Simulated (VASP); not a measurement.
# AlNi3 (Pm-3m) in VASP: single point with r2SCAN

Aim: the single point of AlNi3 with r2SCAN.

Everything below comes from runs of VASP 6.6.1. Logs are shortened: lines on timing, memory, paths and dates and some standing lists are left out, and cuts for length are marked.

## Step 1: The cell of the first run

The structure is cubic, space group Pm-3m (No. 221). Conventional cell: a = 3.568 Å, b = 3.568 Å, c = 3.568 Å, α = 90.00°, β = 90.00°, γ = 90.00°. Within 3.3 Å of Al (site symmetry m-3m) lie 12 Ni at 2.52 Å. Within 3.3 Å of Ni (site symmetry 4/mmm) lie 4 Al at 2.52 Å and 8 Ni at 2.52 Å.

## Step 2: Single point, r2SCAN, collinear spin, ferromagnetic start

File POSCAR:

```
AlNi3
1.0
    3.5680000000      0.0000000000      0.0000000000
    0.0000000000      3.5680000000      0.0000000000
    0.0000000000      0.0000000000      3.5680000000
Al Ni
1 3
Direct
    0.0000000000      0.0000000000      0.0000000000
    0.0000000000      0.5000000000      0.5000000000
    0.5000000000      0.0000000000      0.5000000000
    0.5000000000      0.5000000000      0.0000000000
```

File INCAR.step1:

```
  PREC = Accurate
  ENCUT = 520
  ISMEAR = 0
  SIGMA = 0.1
  LREAL = False
  LASPH = True
  NELM = 150
  ISPIN = 2
  MAGMOM = 0 0.5 0.5 0.5
  LMAXMIX = 4
  NBANDS = 28
  GGA = PE
  ALGO = Normal
  EDIFF = 1E-4
  LWAVE = True
  LCHARG = False
```

File INCAR.step2:

```
  PREC = Accurate
  ENCUT = 520
  EDIFF = 1E-7
  ISMEAR = 0
  SIGMA = 0.1
  LREAL = False
  LASPH = True
  NELM = 150
  ALGO = Normal
  ISIF = 2
  LWAVE = False
  LCHARG = False
  ISPIN = 2
  MAGMOM = 0 0.5 0.5 0.5
  LORBIT = 11
  LMAXMIX = 4
  METAGGA = R2SCAN
  LMIXTAU = True
  NBANDS = 28
  ISTART = 1
```

File KPOINTS:

```
Automatic mesh
0
Gamma
  10 10 10
```

Potentials or basis: VASP PAW PBE potentials, release 64 (Al, Ni).

Launch:

```
> cat potpaw_PBE.64/Al/POTCAR potpaw_PBE.64/Ni/POTCAR > POTCAR
> cp INCAR.step1 INCAR
> mpirun -np 1 vasp_std > vasp.out
> cp INCAR.step2 INCAR
> mpirun -np 1 vasp_std > vasp.out
```

OUTCAR:

```text
PREC = Accurate
   ENCUT = 520
   EDIFF = 1E-7
   ISMEAR = 0
   LREAL = False
   LASPH = True
   NELM = 150
   ISIF = 2
   ISPIN = 2
   LORBIT = 11
   METAGGA = R2SCAN
   ISTART = 1

 ion  position               nearest neighbor table
   1  0.000  0.000  0.000-   2 2.52   3 2.52   4 2.52   2 2.52   3 2.52   2 2.52   4 2.52   2 2.52
                             3 2.52   4 2.52   3 2.52   4 2.52
   2  0.000  0.500  0.500-   1 2.52   3 2.52   4 2.52   1 2.52   4 2.52   1 2.52   3 2.52   1 2.52
                             3 2.52   4 2.52   4 2.52   3 2.52
   3  0.500  0.000  0.500-   1 2.52   2 2.52   4 2.52   1 2.52   4 2.52   2 2.52   4 2.52   4 2.52
                             1 2.52   2 2.52   1 2.52   2 2.52
   4  0.500  0.500  0.000-   1 2.52   2 2.52   3 2.52   2 2.52   3 2.52   1 2.52   3 2.52   3 2.52
                             1 2.52   2 2.52   2 2.52   1 2.52

  LATTYP: Found a simple cubic cell.
 ALAT       =     3.5680000000

  Lattice vectors:

 A1 = (   3.5680000000,   0.0000000000,   0.0000000000)
 A2 = (   0.0000000000,   3.5680000000,   0.0000000000)
 A3 = (   0.0000000000,   0.0000000000,   3.5680000000)

Analysis of symmetry for initial positions (statically):
=====================================================================
 Subroutine PRICEL returns:
 Original cell was already a primitive cell.

 Routine SETGRP: Setting up the symmetry group for a
 simple cubic supercell.

 Subroutine GETGRP returns: Found 48 space group operations
 (whereof 48 operations were pure point group operations)
 out of a pool of 48 trial point group operations.

The static configuration has the point symmetry O_h .

Analysis of symmetry for dynamics (positions and initial velocities):
=====================================================================
 Subroutine PRICEL returns:
 Original cell was already a primitive cell.

 Routine SETGRP: Setting up the symmetry group for a
 simple cubic supercell.

 Subroutine GETGRP returns: Found 48 space group operations
 (whereof 48 operations were pure point group operations)
 out of a pool of 48 trial point group operations.

The dynamic configuration has the point symmetry O_h .

Analysis of structural, dynamic, and magnetic symmetry:
=====================================================================
 Subroutine PRICEL returns:
 Original cell was already a primitive cell.

 Routine SETGRP: Setting up the symmetry group for a
 simple cubic supercell.

 Subroutine GETGRP returns: Found 48 space group operations
 (whereof 48 operations were pure point group operations)
 out of a pool of 48 trial point group operations.

The overall configuration has the point symmetry O_h .

 Subroutine INISYM returns: Found 48 space group operations
 (whereof 48 operations are pure point group operations),
 and found     1 'primitive' translations

----------------------------------------------------------------------------------------

                                     Primitive cell

  volume of cell :      45.4229

  direct lattice vectors                    reciprocal lattice vectors
     3.568000000  0.000000000  0.000000000     0.280269058  0.000000000  0.000000000
     0.000000000  3.568000000  0.000000000     0.000000000  0.280269058  0.000000000
     0.000000000  0.000000000  3.568000000     0.000000000  0.000000000  0.280269058

  length of vectors
     3.568000000  3.568000000  3.568000000     0.280269058  0.280269058  0.280269058

  position of ions in fractional coordinates (direct lattice)
     0.000000000  0.000000000  0.000000000
     0.000000000  0.500000000  0.500000000
     0.500000000  0.000000000  0.500000000
     0.500000000  0.500000000  0.000000000

  ion indices of the primitive-cell ions
   primitive index   ion index
                 1           1
                 2           2
                 3           3
                 4           4

----------------------------------------------------------------------------------------

 KPOINTS: Automatic mesh

Automatic generation of k-mesh.
 Grid dimensions read from file:
 generate k-points for:   10   10   10

 Generating k-lattice:

  Cartesian coordinates                     Fractional coordinates (reciprocal lattice)
     0.028026906  0.000000000  0.000000000     0.100000000  0.000000000  0.000000000
     0.000000000  0.028026906  0.000000000     0.000000000  0.100000000  0.000000000
     0.000000000  0.000000000  0.028026906     0.000000000  0.000000000  0.100000000

  Length of vectors
     0.028026906  0.028026906  0.028026906

  Shift w.r.t. Gamma in fractional coordinates (k-lattice)
     0.000000000  0.000000000  0.000000000

 Subroutine IBZKPT returns following result:
 ===========================================

 Found     56 irreducible k-points:

 Following reciprocal coordinates:
            Coordinates               Weight
  0.000000  0.000000  0.000000      1.000000
  0.100000  0.000000  0.000000      6.000000
  0.200000  0.000000  0.000000      6.000000
  0.300000  0.000000  0.000000      6.000000
  0.400000  0.000000  0.000000      6.000000
  0.500000  0.000000  0.000000      3.000000
[... 16 lines left out ...]
  0.200000  0.100000  0.100000     24.000000
  0.300000  0.100000  0.100000     24.000000
 [... further k-points ...]
   k-points           NKPTS =     56   k-points in BZ     NKDIM =     56   number of bands    NBANDS=     28
   number of dos      NEDOS =    301   number of ions     NIONS =      4
   total plane-waves  NPLWV =  21952
   dimension x,y,z NGX =    28 NGY =   28 NGZ =   28
   dimension x,y,z NGXF=    56 NGYF=   56 NGZF=   56
   ions per type =               1   3
   NGX,Y,Z   is equivalent  to a cutoff of  13.05, 13.05, 13.05 a.u.
   NGXF,Y,Z  is equivalent  to a cutoff of  26.09, 26.09, 26.09 a.u.
 SYSTEM =  unknown system
   PREC   = accura    normal or accurate (medium, high low for compatibility)
   ISTART =      1    job   : 0-new  1-cont  2-samecut
   ICHARG =      0    charge: 1-file 2-atom 10-const
   ISPIN  =      2    spin polarized calculation?
   LNONCOLLINEAR =      F non collinear calculations
   LSORBIT =      F    spin-orbit coupling
   LASPH  =      T    aspherical Exc in radial PAW
   ENCUT  =  520.0 eV  38.22 Ry    6.18 a.u.   6.63  6.63  6.63*2*pi/ulx,y,z
   NELM   =    150;   NELMIN=  2; NELMDL=  0     # of ELM steps
   EDIFF  = 0.1E-06   stopping-criterion for ELM
   LREAL  =      F    real-space projection
   EDIFFG = 0.1E-05   stopping-criterion for IOM
   NSW    =      0    number of steps for IOM
   IBRION =     -1    ionic relax: 0-MD 1-quasi-New 2-CG
   NFREE  =      0    steps in history (QN), initial steepest desc. (CG)
   ISIF   =      2    stress and relaxation
   ISYM   =      2    0-nonsym 1-usesym 2-fastsym
   POTIM  = 0.5000    time-step for ionic-motion
   TEBEG  =    0.0;   TEEND  =   0.0 temperature during run
   PSTRESS=    0.0 pullay stress
   NELECT =      33.0000    total number of electrons
   NUPDOWN=      -1.0000    fix difference up-down
   EMIN   =  10.00;   EMAX   =-10.00  energy-range for DOS
   EFERMI =   0.00;   METHOD = LEGACY
   ISMEAR =     0;   SIGMA  =   0.10  broadening in eV -4-tet -1-fermi 0-gaus
   EFERMI_NEDOS =   21; number of points for ismear=-14 and -15
   IALGO  =     38    algorithm
   IMIX   =      4    mixing-type and parameters
     AMIX     =   0.40;   BMIX     =  1.00
     AMIX_MAG =   1.60;   BMIX_MAG =  1.00
  volume/ion in A,a.u.               =      11.36        76.63
  Fermi-wavevector in a.u.,A,eV,Ry     =   1.471707  2.781123 29.469143  2.165921
  Thomas-Fermi vector in A             =   2.586810
   LORBIT       =     11    0 simple, 1 ext, 2 COOP (PROOUT), +10 PAW based schemes
   METAGGA = R2SCAN    functional components
   LHFCALC =     F    Hartree Fock is set to
   AEXX    =    0.0000 exact exchange contribution
   IVDW    =     0    specifies the selected vdW correction
   LEPSILON=     F    determine dielectric tensor
   LRPA    =     F    only Hartree local field effects (RPA)
 spin polarized calculation
 Gauss-broadening in eV      SIGMA  =   0.10
  energy-cutoff  :      520.00
  volume of cell :       45.42
 maximum number of plane-waves:      1246
 NGX is ok and might be reduce to    28

 number of electron      33.0000022 magnetization       0.9042241

 Free energy of the ion-electron system (eV)
  ---------------------------------------------------
  ext. energy  EPLUGINS =         0.00000000
  ---------------------------------------------------
  free energy    TOTEN  =       -44.27617507 eV

  energy without entropy =      -44.26537253  energy(sigma->0) =      -44.27077380

 E-fermi :   9.3176     XC(G=0): -13.7167

 val. band max:        9.3118717095   @ k =   0.5000   0.5000   0.3000
 cond. band min:       9.3233730294   @ k =   0.3000   0.3000   0.0000
 fundamental gap:      0.0115013198
 Fermi energy:         9.3176154323

 spin component 1

 k-point     1 :       0.0000    0.0000    0.0000
  band No.  band energies     occupation
      1      -1.0952      1.00000
      2       4.7358      1.00000
      3       5.3956      1.00000
      4       5.3956      1.00000
      5       5.6994      1.00000
      6       5.6994      1.00000
[... 733 lines left out ...]
     27      22.5779      0.00000
     28      24.7322      0.00000

 [... further k-points ...]

 spin component 2

 k-point     1 :       0.0000    0.0000    0.0000
  band No.  band energies     occupation
      1      -1.2619      1.00000
      2       4.7972      1.00000
      3       5.6519      1.00000
      4       5.6519      1.00000
      5       6.2534      1.00000
      6       6.2534      1.00000
[... 733 lines left out ...]
     27      22.6253      0.00000
     28      24.7352      0.00000

 [... further k-points ...]

------------------------ aborting loop because EDIFF is reached ----------------------------------------

  FORCE on cell =-STRESS in cart. coord.  units (eV):
  Direction    XX          YY          ZZ          XY          YZ          ZX
  --------------------------------------------------------------------------------------
  -------------------------------------------------------------------------------------
  Total       -1.8387429     -1.8387429     -1.8387429      0.0000000      0.0000000      0.0000000
  in kB      -64.8570292    -64.8570292    -64.8570292      0.0000000      0.0000000      0.0000000
  external PRESSURE =     -64.8570292 kB  Pullay stress =       0.0000000 kB

 VOLUME and BASIS-vectors are now :
 -----------------------------------------------------------------------------
  energy-cutoff  :      520.00
  volume of cell :       45.42
      direct lattice vectors                 reciprocal lattice vectors
     3.568000000  0.000000000  0.000000000     0.280269058  0.000000000  0.000000000
     0.000000000  3.568000000  0.000000000     0.000000000  0.280269058  0.000000000
     0.000000000  0.000000000  3.568000000     0.000000000  0.000000000  0.280269058

 POSITION                                       TOTAL-FORCE (eV/Angst)
 -----------------------------------------------------------------------------------
      0.00000      0.00000      0.00000         0.000000      0.000000      0.000000
      0.00000      1.78400      1.78400         0.000000      0.000000      0.000000
      1.78400      0.00000      1.78400         0.000000      0.000000      0.000000
      1.78400      1.78400      0.00000         0.000000      0.000000      0.000000
 -----------------------------------------------------------------------------------
    total drift:                                0.000000      0.000000      0.000000

  FREE ENERGIE OF THE ION-ELECTRON SYSTEM (eV)
  ---------------------------------------------------
  free  energy   TOTEN  =       -44.2761750669 eV

  energy  without entropy=      -44.2653725321  energy(sigma->0) =      -44.27077380

 total charge

# of ion       s       p       d       tot
------------------------------------------
    1        0.407   0.400   0.000   0.807
    2        0.504   0.538   8.374   9.415
    3        0.504   0.538   8.374   9.415
    4        0.504   0.538   8.374   9.415
--------------------------------------------------
tot          1.918   2.013  25.121  29.053

 magnetization (x)

# of ion       s       p       d       tot
------------------------------------------
    1       -0.002  -0.015   0.000  -0.017
    2       -0.008  -0.026   0.374   0.341
    3       -0.008  -0.026   0.374   0.341
    4       -0.008  -0.026   0.374   0.341
--------------------------------------------------
tot         -0.025  -0.091   1.122   1.005
```

Wall time 6.4 min (1 thread of AMD EPYC 7R43 (Zen 3), shared host); peak memory 0.22 GiB.

What came out:

* Free energy: -44.2762 eV
* Pressure: -6.5 GPa
* Net moment: 0.90 μB per cell
* Site moments: Al -0.02; Ni +0.34 μB
* Valence electrons inside the program's atomic spheres: Al 0.81; Ni 9.41

Levels at points of the mesh, in eV from the Fermi level:
Spin up:
```csv
k point,band 13,band 14,band 15,band 16,band 17,band 18,band 19,band 20,band 21,band 22
"(0.00, 0.00, 0.00)",-0.54,-0.44,-0.44,-0.44,0.87,0.87,0.87,6.60,6.60,7.58
"(0.50, 0.00, 0.00)",-1.52,-1.43,-1.30,-0.79,-0.44,5.61,5.61,5.70,5.70,6.48
"(0.50, 0.50, 0.00)",-1.58,-1.42,-1.33,-1.22,-0.79,0.57,0.57,8.37,8.37,8.39
"(0.50, 0.50, 0.50)",-1.57,-1.32,-1.32,-0.58,-0.58,-0.58,-0.24,3.48,3.98,3.98
```
Spin down:
| k point | band 13 | band 14 | band 15 | band 16 | band 17 | band 18 | band 19 | band 20 |
| --- | --- | --- | --- | --- | --- | --- | --- | --- |
| (0.00, 0.00, 0.00) | -0.03 | 0.49 | 0.49 | 0.49 | 0.69 | 0.69 | 0.69 | 6.76 |
| (0.50, 0.00, 0.00) | -0.94 | -0.90 | -0.90 | -0.51 | 0.49 | 5.68 | 5.68 | 5.72 |
| (0.50, 0.50, 0.00) | -1.33 | -1.21 | -0.91 | -0.57 | -0.46 | 1.15 | 1.15 | 8.40 |
| (0.50, 0.50, 0.50) | -1.41 | -1.02 | -1.02 | -0.39 | 0.19 | 0.19 | 0.19 | 3.63 |

Caveat: the cell stands under tension; the PAW data sets were made with another functional, which shifts forces and pressure a little.
